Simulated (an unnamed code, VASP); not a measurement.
**BN: VASP beside the unnamed code**

```
CELL_PARAMETERS angstrom
2.48835 0.00000 0.00000
-1.24418 2.15498 0.00000
0.00000 0.00000 6.49527
ATOMIC_POSITIONS crystal
B 0.33333 0.66667 0.25000
B 0.66667 0.33333 0.75000
N 0.33333 0.66667 0.75000
N 0.66667 0.33333 0.25000
```

Alike in both runs: task single point; functional LDA; k mesh 12 × 12 × 4; occupations gaussian, width 0.05 eV; no spin polarisation.

|  | VASP | unnamed code |
| --- | --- | --- |
| version | VASP 6.6.1 | unnamed code |
| potentials or method | VASP PAW LDA potentials, release 64 (B, N), cutoff 520 eV | scalar-relativistic, plane waves, PAW |
| valence electrons in the cell | 16 | 16 |

```tsv
	VASP	unnamed code	unnamed code less VASP
gap on the k mesh at the Fermi level (eV)	4.05	4.07	+0.012
least direct gap on the mesh (eV)	4.47	4.48	+0.012
pressure (GPa)	0.6	0.0	-0.61
traceless stress, the component that is largest in VASP (GPa)	-0.83	-0.02	+0.808
```

LDA's correlation is that of Perdew and Zunger in VASP and of Perdew and Wang (1992) in the unnamed code.

Run times:

- unnamed code: 1.3 s of wall time on 1 thread of an Intel Xeon 6975P-C (Granite Rapids), started by `dft run input.yaml --threads 1 --pin off --max-ram 2048MiB --backend cpu --events-out ev --progress --plain --runs-dir out`.

Each run was timed once on a host shared with other jobs, which can slow it. A run may also have computed things that aren't shown. The unnamed code was a development build.
